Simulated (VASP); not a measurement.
Runs of VASP 6.6.1 on TaN. The structure is that of space group Fm-3m (No. 225), or close to it. The cells are those of the table. 

```tsv
potentials or basis	cell	cutoff (eV)	gap on the mesh (eV)	pressure (GPa)
VASP PAW PBE potentials, release 64 (Ta_pv, N)	a = 3.037 Å, angles 60.0°, 2 atoms	520	none	23.6
VASP PAW PBE potentials, release 64 (Ta_pv, N)	a = 3.087 Å, angles 62.7°, 2 atoms	520	none	-15.4
VASP PAW PBE potentials, release 64 (Ta_pv, N)	a = 3.121 Å, angles 60.0°, 2 atoms	520	none	(b)
VASP PAW PBE potentials, release 64 (Ta_pv, N)	a = 3.174 Å, angles 60.0°, 2 atoms	520	none	(a)
VASP PAW PBE potentials, release 64 (Ta_pv, N)	a = 2.951 Å, angles 62.7°, 2 atoms	520	none	37.7
VASP PAW PBE potentials, release 64 (Ta_pv, N)	a = 3.066 Å, angles 60.0°, 2 atoms	520	none	11.6
VASP PAW PBE potentials, release 64 (Ta_sv_GW, N)	a = 3.102 Å, angles 57.3°, 2 atoms	700	none	22.7
VASP PAW PBE potentials, release 64 (Ta_pv, N)	a = 3.148 Å, angles 60.0°, 2 atoms	520	none	(c)
VASP PAW PBE potentials, release 64 (Ta_pv, N)	a = 3.009 Å, angles 60.0°, 2 atoms	520	none	37.6
VASP PAW PBE potentials, release 64 (Ta_pv, N)	a = 3.073 Å, angles 57.3°, 2 atoms	520	none	37.8
VASP PAW PBE potentials, release 64 (Ta_pv, N)	a = 3.214 Å, angles 57.3°, 2 atoms	520	none	-15.4
```

Alike in all rows: task single point; level PBEsol; no spin polarisation; k mesh 20 × 20 × 20; smearing gaussian 0.15 eV.

Problem. Estimate the missing entries.

Solution. (a) -22.4; (b) -7.8; (c) -15.6.

Caveats: the PAW data sets were made with another functional, which shifts forces and pressure a little; spin-orbit coupling is left out, which moves the levels of the heavy elements; the cell stands under pressure (at least some runs); the cell stands under tension (at least some runs).

A k mesh can miss the band edges, and the runs leave out spin-orbit coupling on Ta.

A gap of «none» marks levels without a gap at the run's occupations.

The runs don't all hold the same shells in valence.

Run times: 11 timed runs behind this (PBEsol single point; inputs of 2 atoms) needed 24 s to 2.7 min of wall time each (median 31 s), on one MPI rank of Intel Xeon 6975P-C (Granite Rapids) or Intel Xeon Platinum 8559C (Emerald Rapids). Launch command: `mpirun -np 1 vasp_std > vasp.out`. The hosts were shared with other jobs, which can slow a run.
